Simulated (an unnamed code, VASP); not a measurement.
**One calculation of Ga2GeO2, two programs**

```xyz
10
Lattice="3.8883 0.0000 0.0000 0.0000 3.8883 0.0000 0.0000 0.0000 7.9793" Properties=species:S:1:pos:R:3 pbc="T T T"
Ga    1.9441    0.7177    0.0000
Ga    1.9441    3.1705    0.0000
Ga    3.1705    1.9441    3.9897
Ga    0.7177    1.9441    3.9897
Ge    0.0000    0.0000    5.9845
Ge    0.0000    0.0000    1.9948
O     0.8514    1.9441    0.0000
O     3.0369    1.9441    0.0000
O     1.9441    0.8514    3.9897
O     1.9441    3.0369    3.9897
```

Change from the starting cell: species swapped into the EuB2C2 type (P4_2/mmc, No. 131).

Alike in both runs: task single point; functional PBE; k mesh 4 × 4 × 2; occupations gaussian, width 0.1 eV; no spin polarisation.

```csv
,VASP,unnamed code
version,VASP 6.6.1,unnamed code
potentials or method,"VASP PAW PBE potentials, release 64 (Ga_d, Ge_d, O)","scalar-relativistic, plane waves, PAW"
plane-wave cutoff (eV),520,420
valence electrons in the cell,104,104
```

```tsv
	VASP	unnamed code	unnamed code less VASP
gap on the k mesh at the Fermi level (eV)	none	none	-
rms of the force components (eV/Å)	15.511	19.634	+4.1230
```

Atom by atom the forces differ by 4.138 eV/Å (rms over components). A gap of «none» marks a metal or a gap that the smearing closes.

The k mesh is coarse, so the values compare programs but aren't converged.

How long it took:

|  | VASP | unnamed code |
| --- | --- | --- |
| wall time | not given | 14 s |
| run on | 1 core | 1 thread |
| processor | Intel Xeon 8259CL | Intel Xeon at 2.5 GHz (Skylake/Cascade Lake) |
| launch command | `mpirun -np 1 vasp_std > vasp.out` | `dft run input.yaml --threads 1 --pin off --max-ram 2560MiB --backend cpu --events-out ev --progress --plain --runs-dir out` |

Each run was timed once on a host shared with other jobs, which can slow it. A run may also have computed things that aren't shown. The unnamed code was a development build. These times show the scale of the cost.
